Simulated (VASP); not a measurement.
# Pt (Fmmm) in VASP: notebook, part 2 of 2

VASP 6.6.1. The steps go on from the part before.

## Step 4: Single point, PBEsol (strain +0.0875 x Voigt [0, 0, 0, 0, 0, 1])

Input file INCAR:

```
SYSTEM = Pt
ALGO = Fast
EDIFF = 1E-7
ENCUT = 520
GGA = PS
ISIF = 2
ISMEAR = 0
LASPH = .TRUE.
LCHARG = .TRUE.
LELF = .TRUE.
LREAL = .FALSE.
LVHAR = .TRUE.
LWAVE = .FALSE.
NBANDS = 11
NELM = 60
PREC = Accurate
SIGMA = 0.15
```

Input file KPOINTS:

```
k-points
0
G
  22 22 22
  0 0 0
```

Input file POSCAR:

```
Pt
1.0
   -1.5149103750      1.5149103750      1.5842200000
    1.5149103750     -1.5149103750      1.5842200000
    1.6535296250      1.6535296250     -1.5842200000
Pt
1
Direct
    0.0000000000      0.0000000000      0.0000000000
```

Potentials or basis: VASP PAW PBE potentials, release 64 (Pt).

Run with:

```bash
$ cat potpaw_PBE.64/Pt/POTCAR > POTCAR
$ mpirun -np 1 vasp_std > vasp.out
```

OUTCAR:

```text
SYSTEM = Pt
   EDIFF = 1E-7
   ENCUT = 520
   GGA = PS
   ISIF = 2
   ISMEAR = 0
   LASPH = .TRUE.
   LREAL = .FALSE.
   NELM = 60
   PREC = Accurate

 ion  position               nearest neighbor table
   1  0.000  0.000  0.000-

  LATTYP: Found a face centered orthorhombic cell.
 ALAT       =     3.1684400000
 B/A-ratio  =     1.3523417190
 C/A-ratio  =     1.4760854057

  Lattice vectors:

 A1 = (   3.1684400000,   0.1386192500,   0.0000000000)
 A2 = (   1.6535296250,   1.6535296250,   1.5842200000)
 A3 = (   1.5149103750,  -1.5149103750,   1.5842200000)

Analysis of symmetry for initial positions (statically):
=====================================================================
 Subroutine PRICEL returns:
 Original cell was already a primitive cell.

 Routine SETGRP: Setting up the symmetry group for a
 face centered orthorhombic supercell.

 Subroutine GETGRP returns: Found  8 space group operations
 (whereof  8 operations were pure point group operations)
 out of a pool of  8 trial point group operations.

The static configuration has the point symmetry D_2h.

Analysis of symmetry for dynamics (positions and initial velocities):
=====================================================================
 Subroutine PRICEL returns:
 Original cell was already a primitive cell.

 Routine SETGRP: Setting up the symmetry group for a
 face centered orthorhombic supercell.

 Subroutine GETGRP returns: Found  8 space group operations
 (whereof  8 operations were pure point group operations)
 out of a pool of  8 trial point group operations.

The dynamic configuration has the point symmetry D_2h.

 Subroutine INISYM returns: Found  8 space group operations
 (whereof  8 operations are pure point group operations),
 and found     1 'primitive' translations

----------------------------------------------------------------------------------------

                                     Primitive cell

  volume of cell :      15.8736
[... 114 lines left out ...]
   AEXX    =    0.0000 exact exchange contribution
   IVDW    =     0    specifies the selected vdW correction
   LEPSILON=     F    determine dielectric tensor
   LRPA    =     F    only Hartree local field effects (RPA)
 non-spin polarized calculation
 RMM-DIIS sequential band-by-band and
 Gauss-broadening in eV      SIGMA  =   0.15
  energy-cutoff  :      520.00
  volume of cell :       15.87
 maximum number of plane-waves:       448
   NGX =  9   NGY =  9   NGZ = 11

 number of electron      10.0000000 magnetization

 number of electron       9.9999999 magnetization

 Free energy of the ion-electron system (eV)
  ---------------------------------------------------
  ext. energy  EPLUGINS =         0.00000000
  ---------------------------------------------------
  free energy    TOTEN  =        -6.77763893 eV

  energy without entropy =       -6.76372107  energy(sigma->0) =       -6.77068000

 E-fermi :   9.9159     XC(G=0): -13.3130

 val. band max:        9.9158472134   @ k =  -0.2727   0.3636   0.0455
 cond. band min:       9.9178008173   @ k =  -0.4091  -0.4091   0.2727
 fundamental gap:      0.0019536039
 Fermi energy:         9.9159032961

 k-point     1 :       0.0000    0.0000    0.0000
  band No.  band energies     occupation
      1       0.4196      2.00000
      2       5.8351      2.00000
      3       6.3562      2.00000
      4       7.0945      2.00000
      5       9.0031      2.00000
      6       9.1267      2.00000
      7      26.1828      0.00000
      8      27.0701      0.00000
      9      27.7355      0.00000
     10      36.1842      0.00000
     11      36.8208      0.00000
[... 309 lines left out ...]
 k-point    24 :      -0.4545    0.0455    0.0000
  band No.  band energies     occupation
      1       3.4656      2.00000
      2       5.0940      2.00000
      3       8.4836      2.00000
      4       9.0486      2.00000
      5       9.4896      1.99994
      6      11.0911      0.00000
      7      17.2943      0.00000
      8      23.1830      0.00000
      9      26.3960      0.00000
     10      33.2320      0.00000
     11      34.2218      0.00000

 [... further k-points ...]

------------------------ aborting loop because EDIFF is reached ----------------------------------------

  FORCE on cell =-STRESS in cart. coord.  units (eV):
  Direction    XX          YY          ZZ          XY          YZ          ZX
  --------------------------------------------------------------------------------------
  -------------------------------------------------------------------------------------
  Total       -0.9046052     -0.9046052     -0.7882305     -1.2115378      0.0000000      0.0000000
  in kB      -91.3051465    -91.3051465    -79.5590155   -122.2849874      0.0000000      0.0000000
  external PRESSURE =     -87.3897695 kB  Pullay stress =       0.0000000 kB

 VOLUME and BASIS-vectors are now :
 -----------------------------------------------------------------------------
  energy-cutoff  :      520.00
  volume of cell :       15.87
      direct lattice vectors                 reciprocal lattice vectors
    -1.514910375  1.514910375  1.584220000    -0.013834537  0.316217992  0.315612731
     1.514910375 -1.514910375  1.584220000     0.316217992 -0.013834537  0.315612731
     1.653529625  1.653529625 -1.584220000     0.302383454  0.302383454  0.000000000

 POSITION                                       TOTAL-FORCE (eV/Angst)
 -----------------------------------------------------------------------------------
      0.00000      0.00000      0.00000        -0.000000      0.000000     -0.000000
 -----------------------------------------------------------------------------------
    total drift:                                0.000000     -0.000000     -0.000000

  FREE ENERGIE OF THE ION-ELECTRON SYSTEM (eV)
  ---------------------------------------------------
  free  energy   TOTEN  =        -6.7776389306 eV

  energy  without entropy=       -6.7637210677  energy(sigma->0) =       -6.77068000
```

OSZICAR:

```text
N       E                     dE             d eps       ncg     rms          rms(c)
DAV:   1     0.387393420424E+02    0.38739E+02   -0.53209E+03 34356   0.840E+02
DAV:   2    -0.659454863620E+01   -0.45334E+02   -0.43458E+02 38290   0.174E+02
DAV:   3    -0.720353698465E+01   -0.60899E+00   -0.60571E+00 39560   0.193E+01
DAV:   4    -0.720591914934E+01   -0.23822E-02   -0.23820E-02 38798   0.142E+00
DAV:   5    -0.720593853617E+01   -0.19387E-04   -0.19388E-04 39814   0.119E-01    0.113E+01
RMM:   6    -0.681685668021E+01    0.38908E+00   -0.39871E-01 33742   0.528E+00    0.581E+00
RMM:   7    -0.678122241525E+01    0.35634E-01   -0.62822E-02 35318   0.225E+00    0.239E+00
RMM:   8    -0.677796489776E+01    0.32575E-02   -0.77474E-03 36625   0.786E-01    0.599E-01
RMM:   9    -0.677762352093E+01    0.34138E-03   -0.95073E-04 39058   0.265E-01    0.463E-02
RMM:  10    -0.677763819101E+01   -0.14670E-04   -0.13561E-04 39248   0.891E-02    0.505E-02
RMM:  11    -0.677763867334E+01   -0.48233E-06   -0.15305E-05 41326   0.274E-02    0.904E-03
RMM:  12    -0.677763890267E+01   -0.22933E-06   -0.43756E-06 39855   0.148E-02    0.465E-03
RMM:  13    -0.677763895526E+01   -0.52592E-07   -0.10800E-06 36317   0.666E-03    0.418E-03
RMM:  14    -0.677763909148E+01   -0.13622E-06   -0.22045E-07 27923   0.301E-03    0.839E-03
RMM:  15    -0.677763893567E+01    0.15581E-06   -0.89405E-08 23662   0.264E-03    0.340E-04
RMM:  16    -0.677763893065E+01    0.50209E-08   -0.93386E-09 20071   0.718E-04
   1 F= -.67776389E+01 E0= -.67706800E+01  d E =-.139179E-01
```

Wall time 2.6 min (1 thread of AMD EPYC 9R45 (Zen 5), shared host); peak memory 0.33 GiB.

Results:

```yaml
Free_energy: -6.7776 eV
Pressure: -8.7 GPa
Band_gap_on_the_k_mesh: zero (bands 5 and 6 overlap by 2.54 eV)
```

Levels at points of the mesh, in eV from the Fermi level:
```tsv
k point	band 2	band 3	band 4	band 5	band 6	band 7	band 8	band 9
(0.00, 0.00, 0.00)	-4.08	-3.56	-2.82	-0.91	-0.79	16.27	17.15	17.82
(0.50, 0.00, 0.00)	-4.90	-1.08	-0.63	0.26	1.00	6.35	12.88	16.26
(0.50, 0.50, 0.00)	-4.61	-1.38	-1.07	0.90	1.47	7.38	12.74	15.17
(0.00, 0.00, 0.50)	-5.18	-0.76	-0.32	-0.24	0.77	5.22	13.84	16.44
(0.50, 0.50, 0.50)	-5.98	-0.01	0.50	1.14	7.62	7.66	7.73	12.84
```

Caveat: the cell differs from its parent crystal (strain +0.0875 x Voigt [0, 0, 0, 0, 0, 1]); the cell stands under tension; the PAW data sets were made with another functional, which shifts forces and pressure a little; spin-orbit coupling is left out, which moves the levels of the heavy elements.

## Step 5: Single point, PBEsol (strain +0.0625 x Voigt [0, 0, 0, 0, 0, 1])

Input file INCAR:

```
PREC = Accurate
ENCUT = 520
EDIFF = 1E-7
ISMEAR = 0
SIGMA = 0.15
LREAL = F
LASPH = T
NELM = 100
ALGO = Fast
ISIF = 2
LWAVE = F
LCHARG = F
GGA = PS
NBANDS = 11
```

Input file KPOINTS:

```
regular mesh
0
Gamma
  22 22 22
```

Input file POSCAR:

```
Pt
1.0
   -1.5347131250      1.5347131250      1.5842200000
    1.5347131250     -1.5347131250      1.5842200000
    1.6337268750      1.6337268750     -1.5842200000
Pt
1
Direct
    0.0000000000      0.0000000000      0.0000000000
```

Run with:

```bash
$ cat potpaw_PBE.64/Pt/POTCAR > POTCAR
$ mpirun -np 1 vasp_std > vasp.out
```

Run time: 2.5 min. Hardware: 1 thread of AMD EPYC 9R45 (Zen 5), shared host; peak memory 0.33 GiB.

Results (log left out):

- Free energy: -6.8029 eV
- Pressure: -10.0 GPa
- Band gap on the k mesh: zero (bands 5 and 6 overlap by 2.40 eV)

Stress tensor (GPa, compression positive):
```
-10.20  -8.82   0.00
 -8.82 -10.20   0.00
  0.00   0.00  -9.61
```

Levels at points of the mesh, in eV from the Fermi level:
```
           k point  band 2  band 3  band 4  band 5  band 6  band 7  band 8  band 9
(0.00, 0.00, 0.00)   -3.89   -3.50   -2.99   -0.93   -0.87   16.52   17.13   17.62
(0.50, 0.00, 0.00)   -4.88   -1.11   -0.63    0.25    1.03    6.29   13.05   16.04
(0.50, 0.50, 0.00)   -4.67   -1.32   -0.94    0.70    1.34    7.03   12.88   15.33
(0.00, 0.00, 0.50)   -5.08   -0.88   -0.34   -0.17    0.84    5.49   13.66   16.24
(0.50, 0.50, 0.50)   -5.99    0.14    0.52    0.96    7.61    7.63    7.68   12.74
```

Caveat: the cell differs from its parent crystal (strain +0.0625 x Voigt [0, 0, 0, 0, 0, 1]); the cell stands under tension; the PAW data sets were made with another functional, which shifts forces and pressure a little; spin-orbit coupling is left out, which moves the levels of the heavy elements.

## Step 6: Overview

| cell | gap on the mesh (eV) | pressure (GPa) |
| --- | --- | --- |
| a = 2.676, b = 2.676, c = 2.813 Å, angles 109.5, 109.5, 107.4°, 1 atom | none | -9.4 |
| a = 2.790, b = 2.790, c = 2.698 Å, angles 109.5, 109.5, 110.8°, 1 atom | none | -10.4 |
| a = 2.665, b = 2.665, c = 2.825 Å, angles 109.5, 109.5, 107.0°, 1 atom | none | -8.7 |
| a = 2.687, b = 2.687, c = 2.801 Å, angles 109.5, 109.5, 107.7°, 1 atom | none | -10.0 |

Alike in all rows: task single point; level PBEsol; potentials or basis VASP PAW PBE potentials, release 64 (Pt); no spin polarisation; k mesh 22 × 22 × 22; cutoff (eV) 520; smearing gaussian 0.15 eV.

Caveats: the cell stands under tension; the PAW data sets were made with another functional, which shifts forces and pressure a little; spin-orbit coupling is left out, which moves the levels of the heavy elements.

Absolute energies hang on the potentials; compare differences alone.
